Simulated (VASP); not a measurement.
Input of a VASP 6.6.1 run:

File INCAR:

```
PREC     = Accurate       # precision mode
ENCUT    = 750            # plane-wave cutoff, eV
EDIFF    = 1E-6           # SCF threshold, eV
ISMEAR   = 0              # smearing method
SIGMA    = 0.2            # smearing width, eV
LREAL    = False          # projectors in reciprocal space
LASPH    = True           # aspherical terms in the spheres
NELM     = 200            # most SCF steps
ALGO     = Normal         # electronic algorithm
ISIF     = 2              # what is computed and relaxed
LWAVE    = False          # write WAVECAR
LCHARG   = True           # write CHGCAR
GGA      = PE             # functional
LELF     = True           # ELF
LVHAR    = True         
NBANDS   = 38             # bands
GGA_COMPAT= False        
LMAXMIX  = 6              # l up to which the mixer works
```

Contents of KPOINTS:

```
Automatic mesh
0
Gamma
  6 4 4
```

Contents of POSCAR:

```
LiSm
1.0
    3.6768939683      0.0000000000      0.0000000000
    0.0000000000      7.3537879366      0.0000000000
    0.0000000000      0.0000000000      7.9416882760
Li Sm
4 4
Direct
    1.0000000000      0.2500000000      0.5847258997
    0.0000000000      0.7500000000      0.5847258997
    0.5000000000      0.5000000000      0.4152741003
    0.5000000000      1.0000000000      0.4152741003
    0.0000000000      0.2500000000      0.1482832313
    0.0000000000      0.7500000000      0.1482832313
    0.5000000000      0.0000000000      0.8517167687
    0.5000000000      0.5000000000      0.8517167687
```

Potentials or basis: VASP PAW PBE potentials, release 64 (Li_sv, Sm_3), 4f in core.

Command:

```console
$ cat potpaw_PBE.64/Li_sv/POTCAR potpaw_PBE.64/Sm_3/POTCAR > POTCAR
$ mpirun -np 1 vasp_std > vasp.out
```

Q: Predict the pressure.

A: 0.1 GPa.

Q: What does it give for the band gap on the k mesh?

A: Zero (bands 28 and 29 overlap by 0.25 eV).

Forces in eV/Å, atoms in the order of the input:
```
Li   0.000  0.000 -0.011
Li   0.000  0.000 -0.011
Li   0.000  0.000  0.011
Li   0.000  0.000  0.011
Sm   0.000  0.000  0.032
Sm   0.000  0.000  0.032
Sm   0.000  0.000 -0.032
Sm   0.000  0.000 -0.032
```

Caveat: spin-orbit coupling is left out, which moves the levels of the heavy elements; the 4f electrons are frozen in the core, so they carry no moment and show no levels. Spin polarisation is off, so any magnetic state and its effect on volume and gap are missing.

Cost: the PBE single point behind this (8 atoms in its input) took 5.9 min of wall time on one MPI rank of Intel Xeon Platinum 8488C (Sapphire Rapids). The host was shared with other jobs, which can slow a run.
